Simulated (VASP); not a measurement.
Input of a VASP 6.6.1 run:

File INCAR:

```
ALGO = Normal ; EDIFF = 1E-6
ENCUT = 520 ; GGA = PE
GGA_COMPAT = F ; ISIF = 2
ISMEAR = -1 ; LASPH = T
LCHARG = F ; LREAL = F
LWAVE = F ; NBANDS = 52
NELM = 120 ; PREC = Accurate
SIGMA = 0.02
```

The input KPOINTS:

```
k-points
0
Gamma
  1 1 1
```

Contents of POSCAR:

```
CaH12Cl2O6
1.0
    6.2658270000      0.0000000000      0.0000000000
    0.0000000000      6.2658270000      0.0000000000
    0.0000000000      0.0000000000      6.2658270000
O H Ca Cl
6 12 1 2
Direct
    0.1025403351      0.3795348962      0.5399446873
    0.7910847203      0.4405643501      0.9685074293
    0.7341409203      0.7061797270      0.5389392334
    0.2053200639      0.2749996130      0.1640485765
    0.1764970530      0.6645571287      0.8788624391
    0.8196364183      0.9303640206      0.1134726509
    0.2529594258      0.3363163394      0.5340556003
    0.0346482595      0.3166541304      0.6705579327
    0.6884007490      0.5332576211      0.8746969873
    0.7214051713      0.2956672758      0.9498506741
    0.5886373818      0.7105526533      0.4650623134
    0.7173035579      0.8222697499      0.6358937136
    0.2901931381      0.2591038661      0.0313925041
    0.2072511737      0.1359916257      0.2302170168
    0.1665223122      0.5943987921      0.7298158727
    0.2387234758      0.7952980508      0.8394263040
    0.8305368150      1.0290421360     -0.0041814113
    0.6814902486      0.9422219924      0.1596916097
    1.0306859733      0.5826046586      0.2343505494
    0.4836711898      1.1379184264      0.7500526267
    0.3423969414      0.8262596462      0.3097915088
```

Potentials or basis: VASP PAW PBE potentials, release 64 (O, H, Ca_sv, Cl).

Run with:

```bash
$ cat potpaw_PBE.64/O/POTCAR potpaw_PBE.64/H/POTCAR potpaw_PBE.64/Ca_sv/POTCAR potpaw_PBE.64/Cl/POTCAR > POTCAR
$ mpirun -np 1 vasp_gam > vasp.out
```

(1) Predict the pressure.

(2) Estimate the largest force.

Results:

(1) 1.6 GPa.

(2) 3.767 eV/Å.

Caveat: the k points lie up to 1.00 Å⁻¹ apart, too coarse for converged energies, forces and pressures; the atoms stand as in a frame of molecular dynamics.

The PBE single point behind this (21 atoms in its input) needed 35 s of wall time on one MPI rank of Intel Xeon 8481C. The host was shared with other jobs, which can slow a run.
